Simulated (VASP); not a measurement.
# Au (Fm-3m) in VASP: a series of runs

Au is run at these levels: r2SCAN; tasks: single point, relaxation of volume and atoms at fixed shape.

All numbers are computed with VASP 6.6.1; they aren't measurements. Logs are shortened: lines on timing, memory, paths and dates and some standing lists are left out, and cuts for length are marked.

### Step 1. The cell of the first run

Symmetry: Fm-3m, No. 225, cubic system. The conventional cell has a = 4.122 Å, b = 4.122 Å, c = 4.122 Å, α = 90.00°, β = 90.00°, γ = 90.00°. Au (site symmetry m-3m) has 12 Au at 2.91 Å within 3.8 Å.

### Step 2. Single point, r2SCAN

Input file POSCAR:

```
Au
1.0
    0.0000000000      2.0608974562      2.0608974562
    2.0608974562      0.0000000000      2.0608974562
    2.0608974562      2.0608974562      0.0000000000
Au
1
Direct
    0.0000000000      0.0000000000      0.0000000000
```

Input file INCAR.step1:

```
PREC = Accurate
ENCUT = 550
ISMEAR = -1
SIGMA = 0.05
LREAL = F
LASPH = T
NELM = 120
NBANDS = 12
GGA = PE
ALGO = Normal
EDIFF = 1E-5
LWAVE = T
LCHARG = F
GGA_COMPAT = F
```

Input file INCAR.step2:

```
PREC = Accurate
ENCUT = 550
EDIFF = 1E-6
ISMEAR = -1
SIGMA = 0.05
LREAL = F
LASPH = T
NELM = 120
ALGO = Normal
ISIF = 2
LWAVE = F
LCHARG = T
METAGGA = R2SCAN
LMIXTAU = T
LELF = T
LVHAR = T
NBANDS = 12
ISTART = 1
GGA_COMPAT = F
```

Input file KPOINTS:

```
Automatic mesh
0
Gamma
  7 7 7
```

Potentials or basis: VASP PAW PBE potentials, release 64 (Au).

Run with:

```
cat potpaw_PBE.64/Au/POTCAR > POTCAR
cp INCAR.step1 INCAR
mpirun -np 1 vasp_std > vasp.out
cp INCAR.step2 INCAR
mpirun -np 1 vasp_std > vasp.out
```

OUTCAR:

```text
PREC = Accurate
   ENCUT = 550
   EDIFF = 1E-6
   ISMEAR = -1
   LREAL = F
   LASPH = T
   NELM = 120
   ISIF = 2
   METAGGA = R2SCAN
   ISTART = 1

 ion  position               nearest neighbor table
   1  0.000  0.000  0.000-

  LATTYP: Found a face centered cubic cell.
 ALAT       =     4.1217949124

  Lattice vectors:

 A1 = (   0.0000000000,   2.0608974562,   2.0608974562)
 A2 = (   2.0608974562,   0.0000000000,   2.0608974562)
 A3 = (   2.0608974562,   2.0608974562,   0.0000000000)

Analysis of symmetry for initial positions (statically):
=====================================================================
 Subroutine PRICEL returns:
 Original cell was already a primitive cell.

 Routine SETGRP: Setting up the symmetry group for a
 face centered cubic supercell.

 Subroutine GETGRP returns: Found 48 space group operations
 (whereof 48 operations were pure point group operations)
 out of a pool of 48 trial point group operations.

The static configuration has the point symmetry O_h .

Analysis of symmetry for dynamics (positions and initial velocities):
=====================================================================
 Subroutine PRICEL returns:
 Original cell was already a primitive cell.

 Routine SETGRP: Setting up the symmetry group for a
 face centered cubic supercell.

 Subroutine GETGRP returns: Found 48 space group operations
 (whereof 48 operations were pure point group operations)
 out of a pool of 48 trial point group operations.

The dynamic configuration has the point symmetry O_h .

 Subroutine INISYM returns: Found 48 space group operations
 (whereof 48 operations are pure point group operations),
 and found     1 'primitive' translations

----------------------------------------------------------------------------------------

                                     Primitive cell

  volume of cell :      17.5065

  direct lattice vectors                    reciprocal lattice vectors
     0.000000000  2.060897456  2.060897456    -0.242612750  0.242612750  0.242612750
     2.060897456  0.000000000  2.060897456     0.242612750 -0.242612750  0.242612750
     2.060897456  2.060897456  0.000000000     0.242612750  0.242612750 -0.242612750

  length of vectors
     2.914549133  2.914549133  2.914549133     0.420217610  0.420217610  0.420217610

  position of ions in fractional coordinates (direct lattice)
     0.000000000  0.000000000  0.000000000

  ion indices of the primitive-cell ions
   primitive index   ion index
                 1           1

----------------------------------------------------------------------------------------

 KPOINTS: Automatic mesh

Automatic generation of k-mesh.
 Grid dimensions read from file:
 generate k-points for:    7    7    7

 Generating k-lattice:

  Cartesian coordinates                     Fractional coordinates (reciprocal lattice)
    -0.034658964  0.034658964  0.034658964     0.142857143  0.000000000  0.000000000
     0.034658964 -0.034658964  0.034658964     0.000000000  0.142857143  0.000000000
     0.034658964  0.034658964 -0.034658964     0.000000000  0.000000000  0.142857143

  Length of vectors
     0.060031087  0.060031087  0.060031087

  Shift w.r.t. Gamma in fractional coordinates (k-lattice)
     0.000000000  0.000000000  0.000000000

 Subroutine IBZKPT returns following result:
 ===========================================

 Found     20 irreducible k-points:

 Following reciprocal coordinates:
            Coordinates               Weight
  0.000000  0.000000  0.000000      1.000000
  0.142857  0.000000  0.000000      8.000000
  0.285714  0.000000  0.000000      8.000000
  0.428571  0.000000  0.000000      8.000000
  0.142857  0.142857  0.000000      6.000000
  0.285714  0.142857  0.000000     24.000000
[... 12 lines left out ...]
 -0.428571  0.428571  0.142857     24.000000
 -0.285714  0.428571  0.142857     24.000000
   k-points           NKPTS =     20   k-points in BZ     NKDIM =     20   number of bands    NBANDS=     12
   number of dos      NEDOS =    301   number of ions     NIONS =      1
   total plane-waves  NPLWV =  13824
   dimension x,y,z NGX =    24 NGY =   24 NGZ =   24
   dimension x,y,z NGXF=    48 NGYF=   48 NGZF=   48
   ions per type =               1
   NGX,Y,Z   is equivalent  to a cutoff of  13.69, 13.69, 13.69 a.u.
   NGXF,Y,Z  is equivalent  to a cutoff of  27.38, 27.38, 27.38 a.u.
 SYSTEM =  unknown system
   PREC   = accura    normal or accurate (medium, high low for compatibility)
   ISTART =      1    job   : 0-new  1-cont  2-samecut
   ICHARG =      0    charge: 1-file 2-atom 10-const
   ISPIN  =      1    spin polarized calculation?
   LNONCOLLINEAR =      F non collinear calculations
   LSORBIT =      F    spin-orbit coupling
   LASPH  =      T    aspherical Exc in radial PAW
   ENCUT  =  550.0 eV  40.42 Ry    6.36 a.u.   5.57  5.57  5.57*2*pi/ulx,y,z
   NELM   =    120;   NELMIN=  2; NELMDL=  0     # of ELM steps
   EDIFF  = 0.1E-05   stopping-criterion for ELM
   LREAL  =      F    real-space projection
   EDIFFG = 0.1E-04   stopping-criterion for IOM
   NSW    =      0    number of steps for IOM
   IBRION =     -1    ionic relax: 0-MD 1-quasi-New 2-CG
   NFREE  =      0    steps in history (QN), initial steepest desc. (CG)
   ISIF   =      2    stress and relaxation
   ISYM   =      2    0-nonsym 1-usesym 2-fastsym
   POTIM  = 0.5000    time-step for ionic-motion
   TEBEG  =    0.0;   TEEND  =   0.0 temperature during run
   PSTRESS=    0.0 pullay stress
   NELECT =      11.0000    total number of electrons
   NUPDOWN=      -1.0000    fix difference up-down
   EMIN   =  10.00;   EMAX   =-10.00  energy-range for DOS
   EFERMI =   0.00;   METHOD = LEGACY
   ISMEAR =    -1;   SIGMA  =   0.05  broadening in eV -4-tet -1-fermi 0-gaus
   EFERMI_NEDOS =   21; number of points for ismear=-14 and -15
   IALGO  =     38    algorithm
   IMIX   =      4    mixing-type and parameters
     AMIX     =   0.40;   BMIX     =  1.00
     AMIX_MAG =   1.60;   BMIX_MAG =  1.00
  volume/ion in A,a.u.               =      17.51       118.14
  Fermi-wavevector in a.u.,A,eV,Ry     =   1.402187  2.649750 26.750810  1.966129
  Thomas-Fermi vector in A             =   2.524974
   LORBIT       =      0    0 simple, 1 ext, 2 COOP (PROOUT), +10 PAW based schemes
   METAGGA = R2SCAN    functional components
   LHFCALC =     F    Hartree Fock is set to
   AEXX    =    0.0000 exact exchange contribution
   IVDW    =     0    specifies the selected vdW correction
   LEPSILON=     F    determine dielectric tensor
   LRPA    =     F    only Hartree local field effects (RPA)
 non-spin polarized calculation
  energy-cutoff  :      550.00
  volume of cell :       17.51
 maximum number of plane-waves:       531
 NGX is ok and might be reduce to    24

 number of electron      11.0000001 magnetization

 Free energy of the ion-electron system (eV)
  ---------------------------------------------------
  ext. energy  EPLUGINS =         0.00000000
  ---------------------------------------------------
  free energy    TOTEN  =       -50.65168516 eV

  energy without entropy =      -50.65049563  energy(sigma->0) =      -50.65109039

 E-fermi :   8.6518     XC(G=0): -13.4357

 val. band max:        8.1015995936   @ k =   0.4286   0.2857   0.0000
 cond. band min:       8.6686186764   @ k =   0.4286   0.4286   0.0000
 fundamental gap:      0.5670190828
 Fermi energy:         8.6518087800

 k-point     1 :       0.0000    0.0000    0.0000
  band No.  band energies     occupation
      1      -0.9133      2.00000
      2       4.0904      2.00000
      3       4.0904      2.00000
      4       4.0904      2.00000
      5       5.5515      2.00000
      6       5.5515      2.00000
      7      24.2331      0.00000
      8      28.1665      0.00000
      9      28.1665      0.00000
     10      28.1665      0.00000
     11      33.3513      0.00000
     12      37.5236      0.00000

 k-point     2 :       0.1429    0.0000    0.0000
  band No.  band energies     occupation
      1      -0.2201      2.00000
      2       3.9193      2.00000
      3       4.2888      2.00000
      4       4.2888      2.00000
      5       5.4958      2.00000
      6       5.4958      2.00000
      7      24.3275      0.00000
      8      25.3460      0.00000
      9      28.8821      0.00000
     10      28.8821      0.00000
     11      32.5685      0.00000
     12      34.7849      0.00000

 k-point     3 :       0.2857    0.0000    0.0000
  band No.  band energies     occupation
      1       1.1889      2.00000
      2       4.2992      2.00000
      3       4.3168      2.00000
      4       4.3168      2.00000
      5       5.9036      2.00000
      6       5.9036      2.00000
      7      18.9452      0.00000
      8      25.0238      0.00000
      9      29.0010      0.00000
     10      29.0010      0.00000
     11      31.8944      0.00000
     12      32.7308      0.00000

 k-point     4 :       0.4286    0.0000    0.0000
  band No.  band energies     occupation
      1       1.5445      2.00000
      2       4.0863      2.00000
      3       4.0863      2.00000
      4       6.6224      2.00000
      5       6.6224      2.00000
      6       7.0863      2.00000
      7      13.3692      0.00000
      8      23.8858      0.00000
      9      26.9359      0.00000
     10      26.9359      0.00000
     11      34.1123      0.00000
     12      34.1123      0.00000

 k-point     5 :       0.1429    0.1429    0.0000
  band No.  band energies     occupation
      1       0.0196      2.00000
      2       3.6517      2.00000
      3       4.5088      2.00000
      4       4.5088      2.00000
      5       5.1052      2.00000
      6       5.7506      2.00000
      7      25.2586      0.00000
      8      26.4213      0.00000
      9      27.0173      0.00000
     10      27.0173      0.00000
     11      32.5832      0.00000
     12      34.5648      0.00000
[... 168 lines left out ...]
      1       2.5115      2.00000
      2       3.1149      2.00000
      3       3.9535      2.00000
      4       5.5669      2.00000
      5       5.6294      2.00000
      6       7.5441      2.00000
      7      19.2566      0.00000
      8      21.0502      0.00000
      9      24.4659      0.00000
     10      29.3144      0.00000
     11      29.8597      0.00000
     12      34.4612      0.00000

 k-point    18 :      -0.4286    0.2857    0.1429
  band No.  band energies     occupation
      1       2.7778      2.00000
      2       3.4113      2.00000
      3       4.0727      2.00000
      4       5.2265      2.00000
      5       6.5077      2.00000
      6      10.2492      0.00000
      7      14.4869      0.00000
      8      20.1759      0.00000
      9      22.3515      0.00000
     10      28.1777      0.00000
     11      32.7132      0.00000
     12      36.6512      0.00000

 k-point    19 :      -0.4286    0.4286    0.1429
  band No.  band energies     occupation
      1       2.4745      2.00000
      2       2.6620      2.00000
      3       4.8789      2.00000
      4       6.1047      2.00000
      5       6.8478      2.00000
      6      10.8365      0.00000
      7      15.7936      0.00000
      8      18.2951      0.00000
      9      19.5686      0.00000
     10      29.8715      0.00000
     11      30.0604      0.00000
     12      35.4037      0.00000

 k-point    20 :      -0.2857    0.4286    0.1429
  band No.  band energies     occupation
      1       2.8395      2.00000
      2       3.3099      2.00000
      3       4.1174      2.00000
      4       5.5121      2.00000
      5       6.8397      2.00000
      6      12.7491      0.00000
      7      14.9489      0.00000
      8      16.1442      0.00000
      9      20.1650      0.00000
     10      29.6947      0.00000
     11      33.3849      0.00000
     12      34.9659      0.00000

------------------------ aborting loop because EDIFF is reached ----------------------------------------

  FORCE on cell =-STRESS in cart. coord.  units (eV):
  Direction    XX          YY          ZZ          XY          YZ          ZX
  --------------------------------------------------------------------------------------
  -------------------------------------------------------------------------------------
  Total        0.0242314      0.0242314      0.0242314     -0.0000000      0.0000000     -0.0000000
  in kB        2.2176324      2.2176324      2.2176324     -0.0000000      0.0000000     -0.0000000
  external PRESSURE =       2.2176324 kB  Pullay stress =       0.0000000 kB

 VOLUME and BASIS-vectors are now :
 -----------------------------------------------------------------------------
  energy-cutoff  :      550.00
  volume of cell :       17.51
      direct lattice vectors                 reciprocal lattice vectors
     0.000000000  2.060897456  2.060897456    -0.242612750  0.242612750  0.242612750
     2.060897456  0.000000000  2.060897456     0.242612750 -0.242612750  0.242612750
     2.060897456  2.060897456  0.000000000     0.242612750  0.242612750 -0.242612750

 POSITION                                       TOTAL-FORCE (eV/Angst)
 -----------------------------------------------------------------------------------
      0.00000      0.00000      0.00000         0.000000      0.000000     -0.000000
 -----------------------------------------------------------------------------------
    total drift:                               -0.000000      0.000000      0.000000

  FREE ENERGIE OF THE ION-ELECTRON SYSTEM (eV)
  ---------------------------------------------------
  free  energy   TOTEN  =       -50.6516851600 eV

  energy  without entropy=      -50.6504956258  energy(sigma->0) =      -50.65109039
```

Wall time 16 s (1 thread of Intel Xeon Platinum 8375C at 2.90GHz (Ice Lake), shared host); peak memory 0.14 GiB.

What came out:

* Free energy: -50.6517 eV
* Pressure: 0.2 GPa
* Band gap on the k mesh: zero (an odd number of electrons rules out a gap without spin polarisation)

Levels at points of the mesh, in eV from the Fermi level:
```
           k point  band 3  band 4  band 5  band 6  band 7  band 8  band 9  band 10
(0.00, 0.00, 0.00)   -4.56   -4.56   -3.10   -3.10   15.58   19.51   19.51    19.51
```

Caveat: the k points lie up to 0.38 Å⁻¹ apart, too coarse for converged energies and pressures of a metal; the PAW data sets were made with another functional, which shifts forces and pressure a little; spin-orbit coupling is left out, which moves the levels of the heavy elements.

### Step 3. Relaxation of volume and atoms at fixed shape, r2SCAN

This run uses another cell than the first one, of 16.85 Å³/atom.

Input file POSCAR:

```
Au
1.0
    0.0000000000      2.0350000000      2.0350000000
    2.0350000000      0.0000000000      2.0350000000
    2.0350000000      2.0350000000      0.0000000000
Au
1
Direct
    0.0000000000      0.0000000000      0.0000000000
```

Input file INCAR.step1:

```
SYSTEM = Au
PREC = Accurate
ENCUT = 550
ISMEAR = -1
SIGMA = 0.05
LREAL = .FALSE.
LASPH = .TRUE.
NELM = 120
GGA = PE
ALGO = Normal
EDIFF = 1E-5
LWAVE = .TRUE.
LCHARG = .FALSE.
GGA_COMPAT = .FALSE.
IBRION = 2
ISIF = 3
EDIFFG = -0.005
NELMIN = 4
NSW = 100
```

Input file INCAR.step2:

```
SYSTEM = Au
PREC = Accurate
ENCUT = 550
EDIFF = 1E-7
ISMEAR = -1
SIGMA = 0.05
LREAL = .FALSE.
LASPH = .TRUE.
NELM = 120
ALGO = Normal
ISIF = 8
LWAVE = .FALSE.
LCHARG = .FALSE.
METAGGA = R2SCAN
LMIXTAU = .TRUE.
IBRION = 2
NSW = 60
EDIFFG = -0.02
ISTART = 1
GGA_COMPAT = .FALSE.
NELMIN = 4
```

Input file KPOINTS:

```
regular mesh
0
G
  7 7 7
  0 0 0
```

Potentials or basis: VASP PAW PBE potentials, release 64 (Au).

Run with:

```
cat potpaw_PBE.64/Au/POTCAR > POTCAR
cp INCAR.step1 INCAR
mpirun -np 1 vasp_std > vasp.out
cp INCAR.step2 INCAR
mpirun -np 1 vasp_std > vasp.out
```

It took 64 s on 1 thread of Intel Xeon Platinum 8375C at 2.90GHz (Ice Lake), shared host; peak memory 0.15 GiB.

It converged, with:

```
Free energy                           : -50.6514 eV
Relaxed volume                        : 17.54 Å³/atom
Relaxed cell                          : a = 2.916 Å, b = 2.916 Å, c = 2.916 Å, α = 60.00°, β = 60.00°, γ = 60.00°
Space group after relaxing (to 0.1 Å) : Fm-3m (No. 225)
Energy gained by relaxing             : 14.0 meV/atom
Ionic steps                           : 3
Pressure after relaxing               : -0.1 GPa
Band gap on the k mesh                : zero (an odd number of electrons rules out a gap without spin polarisation)
```

The path:
```tsv
step	energy change (eV)	largest force (eV/Å)	pressure (GPa)	volume (Å³)
1	0.0000	0.0000	6.97	16.85
2	0.0197	0.0000	-8.48	18.71
3	-0.0140	0.0000	-0.10	17.54
```

Final structure:
```xyz
1
Lattice="0.0000 2.0623 2.0623 2.0623 0.0000 2.0623 2.0623 2.0623 0.0000" Properties=species:S:1:pos:R:3 pbc="T T T"
Au    0.0000    0.0000    0.0000
```

Levels at points of the mesh, in eV from the Fermi level:
```
           k point  band 2  band 3  band 4  band 5  band 6  band 7  band 8  band 9
(0.00, 0.00, 0.00)   -4.56   -4.56   -4.56   -3.10   -3.10   15.58   19.50   19.50
```

Caveat: the k points lie up to 0.38 Å⁻¹ apart in the final cell, too coarse for converged energies and pressures of a metal; the PAW data sets were made with another functional, which shifts forces and pressure a little; spin-orbit coupling is left out, which moves the levels of the heavy elements. Zero-point motion and thermal expansion aren't in these numbers.

The gap in the log of VASP goes by the Fermi energy; the results here count the filled bands.